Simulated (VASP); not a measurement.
A run of VASP 6.6.1 is set up as follows.

File INCAR:

```
SYSTEM = Nb
PREC = Accurate
ENCUT = 500
EDIFF = 1E-6
ISMEAR = -1
SIGMA = 0.05
LREAL = .False.
LASPH = .True.
NELM = 120
ALGO = Normal
ISIF = 2
LWAVE = .False.
LCHARG = .False.
GGA = PE
NBANDS = 12
GGA_COMPAT = .False.
```

File KPOINTS:

```
regular mesh
0
Gamma
  9 9 9
  0 0 0
```

POSCAR

```
Nb
1.0
   -1.6473105000      1.6473105000      1.6639500000
    1.6473105000     -1.6473105000      1.6639500000
    1.6473105000      1.6473105000     -1.6639500000
Nb
1
Direct
    0.0000000000      0.0000000000      0.0000000000
```

Potentials or basis: VASP PAW PBE potentials, release 64 (Nb_sv).

The run is started by

```console
$ cat potpaw_PBE.64/Nb_sv/POTCAR > POTCAR
$ mpirun -np 1 vasp_std > vasp.out
```

(1) Predict the band gap on the k mesh.

(2) Predict the pressure.

## Answers

(1) zero (an odd number of electrons rules out a gap without spin polarisation).

(2) 0.0 GPa.

The PBE single point behind this took 16 s of wall time on one MPI rank of Intel Xeon 8259CL. The host was shared, so the time is rough.
